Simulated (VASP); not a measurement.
Set up this calculation in VASP 6.6.1, as the native input.

```
Task                   : single point
Functional             : PBE
Potentials or basis    : VASP PAW PBE potentials, release 64 (Ba_sv, Ti_sv, O_h)
Cutoff                 : 1340 eV
k mesh                 : 6 × 6 × 6
Occupations            : fermi-dirac, width 0.01 eV
Spin                   : no spin polarisation
Dipole correction      : no
Further INCAR settings : ALGO = Normal; EDIFF = 1e-06; NBANDS = 28
```

The structure of BaTiO3 lies in POSCAR:

```
BaTiO3
1.0
    4.0031594610      0.0000000000      0.0000000000
    0.0000000000      4.0031594610      0.0000000000
    0.0000000000      0.0000000000      4.0031594610
Ba Ti O
1 1 3
Direct
    0.5000000000      0.5000000000      0.5000000000
    0.0000000000      0.0000000000      0.0000000000
    0.5000000000      0.0000000000      0.0000000000
    0.0000000000      0.5000000000      0.0000000000
    0.0000000000      0.0000000000      0.5000000000
```

One way to write it, as run:

INCAR

```
SYSTEM = BaTiO3
  ALGO = Normal
  EDIFF = 1E-6
  ENCUT = 1340
  GGA = PE
  GGA_COMPAT = .FALSE.
  ISIF = 2
  ISMEAR = -1
  LASPH = .TRUE.
  LCHARG = .FALSE.
  LREAL = .FALSE.
  LWAVE = .FALSE.
  NBANDS = 28
  NELM = 120
  PREC = Accurate
  SIGMA = 0.01
```

KPOINTS

```
k-points
0
G
  6 6 6
  0 0 0
```

Potentials or basis: VASP PAW PBE potentials, release 64 (Ba_sv, Ti_sv, O_h).

The run is started by

```bash
$ cat potpaw_PBE.64/Ba_sv/POTCAR potpaw_PBE.64/Ti_sv/POTCAR potpaw_PBE.64/O_h/POTCAR > POTCAR
$ mpirun -np 1 vasp_std > vasp.out
```

Results of the run:

```
Pressure               : 3.6 GPa
Band gap on the k mesh : 1.75 eV (least direct gap 1.89 eV)
```

Caveat: the cell stands under pressure; spin-orbit coupling is left out, which moves the levels of the heavy elements.

It took 2.4 min on 1 thread of AMD EPYC 7R13 Processor (Zen 3), on a shared host, peak memory 0.38 GiB.
